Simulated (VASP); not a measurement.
# InAs in VASP: further runs

Runs on InAs. Level: PBE+D3(BJ). Tasks: single point.

Everything below comes from runs of VASP 6.6.1. Logs are shortened: lines on timing, memory, paths and dates and some standing lists are left out, and cuts for length are marked.

## Step 1: The cell of the first run

The cell holds a slab with vacuum, 4 atoms: a = 4.335 Å, b = 4.335 Å, c = 18.839 Å, α = 90.00°, β = 90.00°, γ = 120.00°.

## Step 2: Single point, PBE+D3(BJ) (layers slid over each other)

INCAR

```
SYSTEM = InAs
ALGO = Normal
DIPOL = 0.5 0.5 0.382
EDIFF = 1E-6
ENCUT = 400
GGA = PE
GGA_COMPAT = .False.
IDIPOL = 3
ISIF = 2
ISMEAR = 0
IVDW = 12
LASPH = .True.
LCHARG = .True.
LDIPOL = .True.
LELF = .True.
LREAL = .False.
LVACPOTAV = .True.
LVHAR = .True.
LWAVE = .False.
NBANDS = 26
NELM = 120
NELMDL = -8
PREC = Accurate
SIGMA = 0.05
```

KPOINTS

```
k-points
0
Gamma
  6 6 1
  0 0 0
```

POSCAR

```
InAs
1.0
    4.3353547912      0.0000000000      0.0000000000
   -2.1676773956      3.7545273836      0.0000000000
    0.0000000000      0.0000000000     18.8390652132
In As
2 2
Direct
    0.3333333333      0.6666666667      0.2744049425
    0.8888888889      0.7777777778      0.5249233495
    0.6666666667      0.3333333333      0.2388653550
    0.5555555556      1.1111111111      0.4893837620
```

Potentials or basis: VASP PAW PBE potentials, release 64 (In_d, As).

Started as:

```sh
$ cat potpaw_PBE.64/In_d/POTCAR potpaw_PBE.64/As/POTCAR > POTCAR
$ mpirun -np 1 vasp_std > vasp.out
```

OUTCAR:

```text
SYSTEM = InAs
   EDIFF = 1E-6
   ENCUT = 400
   GGA = PE
   ISIF = 2
   ISMEAR = 0
   IVDW = 12
   LASPH = .True.
   LREAL = .False.
   NELM = 120
   NELMDL = -8
   PREC = Accurate
 IVDW          = 12

 ion  position               nearest neighbor table
   1  0.333  0.667  0.274-   3 2.59   3 2.59   3 2.59
   2  0.889  0.778  0.525-   4 2.59   4 2.59   4 2.59
   3  0.667  0.333  0.239-   1 2.59   1 2.59   1 2.59
   4  0.556  0.111  0.489-   2 2.59   2 2.59   2 2.59

  LATTYP: Found a hexagonal cell.
 ALAT       =     4.3353547912
 C/A-ratio  =     4.3454494777

  Lattice vectors:

 A1 = (   4.3353547912,   0.0000000000,   0.0000000000)
 A2 = (  -2.1676773956,   3.7545273836,   0.0000000000)
 A3 = (   0.0000000000,   0.0000000000,  18.8390652132)

Analysis of symmetry for initial positions (statically):
=====================================================================
 Subroutine PRICEL returns:
 Original cell was already a primitive cell.

 Routine SETGRP: Setting up the symmetry group for a
 hexagonal supercell.

 Subroutine GETGRP returns: Found  2 space group operations
 (whereof  2 operations were pure point group operations)
 out of a pool of 24 trial point group operations.

The static configuration has the point symmetry C_1h.

Analysis of symmetry for dynamics (positions and initial velocities):
=====================================================================
 Subroutine PRICEL returns:
 Original cell was already a primitive cell.

 Routine SETGRP: Setting up the symmetry group for a
 hexagonal supercell.

 Subroutine GETGRP returns: Found  2 space group operations
 (whereof  2 operations were pure point group operations)
 out of a pool of 24 trial point group operations.

The dynamic configuration has the point symmetry C_1h.

 Subroutine INISYM returns: Found  2 space group operations
 (whereof  2 operations are pure point group operations),
 and found     1 'primitive' translations

----------------------------------------------------------------------------------------

                                     Primitive cell

  volume of cell :     306.6474

  direct lattice vectors                    reciprocal lattice vectors
     4.335354791  0.000000000  0.000000000     0.230661629  0.133172554  0.000000000
    -2.167677396  3.754527384  0.000000000     0.000000000  0.266345108  0.000000000
     0.000000000  0.000000000 18.839065213     0.000000000  0.000000000  0.053081190

  length of vectors
     4.335354791  4.335354791 18.839065213     0.266345108  0.266345108  0.053081190

  position of ions in fractional coordinates (direct lattice)
     0.333333333  0.666666667  0.274404942
     0.888888889  0.777777778  0.524923349
     0.666666667  0.333333333  0.238865355
     0.555555556  0.111111111  0.489383762

  ion indices of the primitive-cell ions
   primitive index   ion index
                 1           1
                 2           2
                 3           3
                 4           4

----------------------------------------------------------------------------------------

 KPOINTS: k-points

Automatic generation of k-mesh.
 Grid dimensions read from file:
 generate k-points for:    6    6    1

 Generating k-lattice:

  Cartesian coordinates                     Fractional coordinates (reciprocal lattice)
     0.038443605  0.022195426  0.000000000     0.166666667 -0.000000000  0.000000000
     0.000000000  0.044390851  0.000000000     0.000000000  0.166666667  0.000000000
     0.000000000  0.000000000  0.053081190     0.000000000  0.000000000  1.000000000

  Length of vectors
     0.044390851  0.044390851  0.053081190

  Shift w.r.t. Gamma in fractional coordinates (k-lattice)
     0.000000000  0.000000000  0.000000000

 Subroutine IBZKPT returns following result:
 ===========================================

 Found     13 irreducible k-points:

 Following reciprocal coordinates:
            Coordinates               Weight
  0.000000  0.000000  0.000000      1.000000
  0.166667  0.000000  0.000000      4.000000
  0.000000  0.166667  0.000000      2.000000
  0.333333  0.000000  0.000000      4.000000
  0.000000  0.333333  0.000000      2.000000
  0.500000  0.000000  0.000000      2.000000
  0.000000  0.500000  0.000000      1.000000
  0.166667  0.166667  0.000000      4.000000
 -0.333333  0.166667  0.000000      2.000000
  0.333333  0.166667  0.000000      4.000000
 -0.166667  0.500000  0.000000      4.000000
  0.500000  0.333333  0.000000      4.000000
  0.333333  0.333333  0.000000      2.000000
   k-points           NKPTS =     13   k-points in BZ     NKDIM =     13   number of bands    NBANDS=     26
   number of dos      NEDOS =    301   number of ions     NIONS =      4
   total plane-waves  NPLWV =  98784
   dimension x,y,z NGX =    28 NGY =   28 NGZ =  126
   dimension x,y,z NGXF=    56 NGYF=   56 NGZF=  252
   ions per type =               2   2
   NGX,Y,Z   is equivalent  to a cutoff of  10.74, 10.74, 11.12 a.u.
   NGXF,Y,Z  is equivalent  to a cutoff of  21.47, 21.47, 22.24 a.u.
 SYSTEM =  InAs
   PREC   = accura    normal or accurate (medium, high low for compatibility)
   ISTART =      0    job   : 0-new  1-cont  2-samecut
   ICHARG =      2    charge: 1-file 2-atom 10-const
   ISPIN  =      1    spin polarized calculation?
   LNONCOLLINEAR =      F non collinear calculations
   LSORBIT =      F    spin-orbit coupling
   LASPH  =      T    aspherical Exc in radial PAW
   ENCUT  =  400.0 eV  29.40 Ry    5.42 a.u.   7.07  7.07 30.72*2*pi/ulx,y,z
   NELM   =    120;   NELMIN=  2; NELMDL= -8     # of ELM steps
   EDIFF  = 0.1E-05   stopping-criterion for ELM
   LREAL  =      F    real-space projection
   EDIFFG = 0.1E-04   stopping-criterion for IOM
   NSW    =      0    number of steps for IOM
   IBRION =     -1    ionic relax: 0-MD 1-quasi-New 2-CG
   NFREE  =      0    steps in history (QN), initial steepest desc. (CG)
   ISIF   =      2    stress and relaxation
   ISYM   =      2    0-nonsym 1-usesym 2-fastsym
   POTIM  = 0.5000    time-step for ionic-motion
   TEBEG  =    0.0;   TEEND  =   0.0 temperature during run
   PSTRESS=    0.0 pullay stress
   NELECT =      36.0000    total number of electrons
   NUPDOWN=      -1.0000    fix difference up-down
   EMIN   =  10.00;   EMAX   =-10.00  energy-range for DOS
   EFERMI =   0.00;   METHOD = LEGACY
   ISMEAR =     0;   SIGMA  =   0.05  broadening in eV -4-tet -1-fermi 0-gaus
   EFERMI_NEDOS =   21; number of points for ismear=-14 and -15
   IALGO  =     38    algorithm
   IMIX   =      4    mixing-type and parameters
     AMIX     =   0.40;   BMIX     =  1.00
     AMIX_MAG =   1.60;   BMIX_MAG =  1.00
  volume/ion in A,a.u.               =      76.66       517.34
  Fermi-wavevector in a.u.,A,eV,Ry     =   0.801609  1.514821  8.742790  0.642577
  Thomas-Fermi vector in A             =   1.909129
   LORBIT       =      0    0 simple, 1 ext, 2 COOP (PROOUT), +10 PAW based schemes
   GGA     = PE    functional components
   LHFCALC =     F    Hartree Fock is set to
   AEXX    =    0.0000 exact exchange contribution
   IVDW    =    12    specifies the selected vdW correction
   LEPSILON=     F    determine dielectric tensor
   LRPA    =     F    only Hartree local field effects (RPA)
 non-spin polarized calculation
 Gauss-broadening in eV      SIGMA  =   0.05
  energy-cutoff  :      400.00
  volume of cell :      306.65
 maximum number of plane-waves:      5613
   NGX = 15   NGY = 15   NGZ = 61

 number of electron      35.9999999 magnetization

 dipolmoment           0.000000      0.000000     -0.152293 electrons x Angstroem

 Free energy of the ion-electron system (eV)
  ---------------------------------------------------
  ext. energy  EPLUGINS =         0.00000000
  ---------------------------------------------------
  free energy    TOTEN  =       -13.82930209 eV

  energy without entropy =      -13.82855832  energy(sigma->0) =      -13.82893020

 E-fermi :  -1.2984     XC(G=0):  -4.2051

 val. band max:       -1.3672378319   @ k =   0.3333   0.3333   0.0000
 cond. band min:      -1.2512103269   @ k =   0.0000   0.0000   0.0000
 fundamental gap:      0.1160275051
 Fermi energy:        -1.2984387977

 k-point     1 :       0.0000    0.0000    0.0000
  band No.  band energies     occupation
      1     -16.2114      2.00000
      2     -16.0983      2.00000
      3     -16.0980      2.00000
      4     -16.0135      2.00000
      5     -16.0120      2.00000
      6     -15.4593      2.00000
[... 18 lines left out ...]
     25       2.9848      0.00000
     26       3.6142      0.00000

 k-point     2 :       0.1667    0.0000    0.0000
  band No.  band energies     occupation
      1     -16.2076      2.00000
      2     -16.1072      2.00000
      3     -16.0933      2.00000
      4     -16.0165      2.00000
      5     -16.0045      2.00000
      6     -15.4552      2.00000
[... 18 lines left out ...]
     25       3.4568      0.00000
     26       3.6360      0.00000

 k-point     3 :       0.0000    0.1667    0.0000
  band No.  band energies     occupation
      1     -16.2073      2.00000
      2     -16.1072      2.00000
      3     -16.0934      2.00000
      4     -16.0177      2.00000
      5     -16.0035      2.00000
      6     -15.4554      2.00000
[... 18 lines left out ...]
     25       3.4495      0.00000
     26       3.6372      0.00000

 k-point     4 :       0.3333    0.0000    0.0000
  band No.  band energies     occupation
      1     -16.2122      2.00000
      2     -16.1135      2.00000
      3     -16.0874      2.00000
      4     -16.0240      2.00000
      5     -15.9835      2.00000
      6     -15.4593      2.00000
[... 18 lines left out ...]
     25       4.4162      0.00000
     26       4.9160      0.00000
[... 177 lines left out ...]
      1     -16.2111      2.00000
      2     -16.1142      2.00000
      3     -16.0884      2.00000
      4     -16.0256      2.00000
      5     -15.9775      2.00000
      6     -15.4593      2.00000
[... 18 lines left out ...]
     25       4.5557      0.00000
     26       4.7631      0.00000

 k-point    12 :       0.5000    0.3333    0.0000
  band No.  band energies     occupation
      1     -16.2120      2.00000
      2     -16.1139      2.00000
      3     -16.0885      2.00000
      4     -16.0245      2.00000
      5     -15.9780      2.00000
      6     -15.4589      2.00000
[... 18 lines left out ...]
     25       4.5369      0.00000
     26       4.7688      0.00000

 k-point    13 :       0.3333    0.3333    0.0000
  band No.  band energies     occupation
      1     -16.2073      2.00000
      2     -16.1141      2.00000
      3     -16.0909      2.00000
      4     -16.0231      2.00000
      5     -15.9801      2.00000
      6     -15.4547      2.00000
[... 18 lines left out ...]
     25       4.3732      0.00000
     26       5.0503      0.00000

------------------------ aborting loop because EDIFF is reached ----------------------------------------

 Edisp (eV)   -0.69895

 E8    (eV) :    -0.3319

  FORCE on cell =-STRESS in cart. coord.  units (eV):
  Direction    XX          YY          ZZ          XY          YZ          ZX
  --------------------------------------------------------------------------------------
  -------------------------------------------------------------------------------------
  Total      -0.05406    -0.01369    -0.52466     0.00000    -0.12517     0.00000
  in kB      -0.28245    -0.07153    -2.74126     0.00000    -0.65399     0.00000
  external pressure =       -1.03 kB  Pullay stress =        0.00 kB

 VOLUME and BASIS-vectors are now :
 -----------------------------------------------------------------------------
  energy-cutoff  :      400.00
  volume of cell :      306.65
      direct lattice vectors                 reciprocal lattice vectors
     4.335354791  0.000000000  0.000000000     0.230661629  0.133172554  0.000000000
    -2.167677396  3.754527384  0.000000000     0.000000000  0.266345108  0.000000000
     0.000000000  0.000000000 18.839065213     0.000000000  0.000000000  0.053081190

 POSITION                                       TOTAL-FORCE (eV/Angst)
 -----------------------------------------------------------------------------------
     -0.00000      2.50302      5.16953         0.000000      0.007083      0.127344
      2.16768      2.92019      9.88907         0.000000      0.012138     -0.003536
      2.16768      1.25151      4.50000        -0.000000      0.021913     -0.008542
      2.16768      0.41717      9.21953        -0.000000     -0.041134     -0.115266
 -----------------------------------------------------------------------------------
    total drift:                               -0.000003      0.000526     -0.001836

  FREE ENERGIE OF THE ION-ELECTRON SYSTEM (eV)
  ---------------------------------------------------
  free  energy   TOTEN  =       -14.5282485669 eV

  energy  without entropy=      -14.5275047949  energy(sigma->0) =      -14.52787668

 vacuum level on the upper side and lower side of the slab         2.409         4.102
```

It took 2.5 min on 1 thread of Intel Xeon 8481C, shared host; peak memory 0.34 GiB.

What came out:

```yaml
Free_energy: -14.5282 eV
Largest_force: 0.128 eV/Å
Band_gap_on_the_k_mesh: 0.12 eV
Dispersion_energy_per_atom: -0.175 eV
```

Forces in eV/Å, atoms in the order of the input:
```
In   0.000  0.007  0.127
In   0.000  0.012 -0.004
As   0.000  0.022 -0.009
As   0.000 -0.041 -0.115
```

Caveat: the cell differs from its parent crystal (layers slid over each other); semilocal functionals underestimate gaps, and a narrow one can read as zero; spin-orbit coupling is left out, which moves the levels of the heavy elements.

## Step 3: Single point, PBE+D3(BJ) (layers slid over each other)

INCAR

```
SYSTEM = InAs
PREC = Accurate
ENCUT = 400
EDIFF = 1E-6
ISMEAR = 0
SIGMA = 0.05
LREAL = .FALSE.
LASPH = .TRUE.
NELM = 120
ALGO = Normal
ISIF = 2
LWAVE = .FALSE.
LCHARG = .FALSE.
LDIPOL = .TRUE.
IDIPOL = 3
DIPOL = 0.5 0.5 0.382
GGA = PE
IVDW = 12
NBANDS = 26
GGA_COMPAT = .FALSE.
NELMDL = -8
```

KPOINTS

```
Automatic mesh
0
G
  6 6 1
  0 0 0
```

POSCAR

```
InAs
1.0
    4.3353547912      0.0000000000      0.0000000000
   -2.1676773956      3.7545273836      0.0000000000
    0.0000000000      0.0000000000     18.8390652132
In As
2 2
Direct
    0.3333333333      0.6666666667      0.2744049425
    1.5555555556      0.7777777778      0.5249233495
    0.6666666667      0.3333333333      0.2388653550
    1.2222222222      1.1111111111      0.4893837620
```

Potentials or basis: VASP PAW PBE potentials, release 64 (In_d, As).

Started as:

```sh
$ cat potpaw_PBE.64/In_d/POTCAR potpaw_PBE.64/As/POTCAR > POTCAR
$ mpirun -np 1 vasp_std > vasp.out
```

Wall time 2.3 min (1 thread of Intel Xeon (Emerald Rapids), shared host); peak memory 0.34 GiB.

It converged, with:

```
Free energy                : -14.5335 eV
Largest force              : 0.132 eV/Å
Band gap on the k mesh     : 0.11 eV
Dispersion energy per atom : -0.175 eV
```

Forces in eV/Å, atoms in the order of the input:
```
In  -0.015 -0.009  0.131
In   0.017  0.010 -0.016
As   0.020  0.011  0.002
As  -0.022 -0.013 -0.117
```

Levels at points of the mesh, in eV from the valence-band top:
| k point | band 16 | band 17 | band 18 | band 19 | band 20 | band 21 |
| --- | --- | --- | --- | --- | --- | --- |
| (0.00, 0.00, 0.00) | -0.77 | 0.00 | 0.00 | 0.11 | 0.85 | 2.42 |
| (0.50, 0.00, 0.00) | -1.30 | -1.23 | -0.45 | 0.88 | 1.58 | 2.13 |
| (0.00, 0.50, 0.00) | -1.30 | -1.22 | -0.49 | 0.92 | 1.59 | 2.07 |

Caveat: the cell differs from its parent crystal (layers slid over each other); semilocal functionals underestimate gaps, and a narrow one can read as zero; spin-orbit coupling is left out, which moves the levels of the heavy elements.

(Part 1 of 2 ends here.)
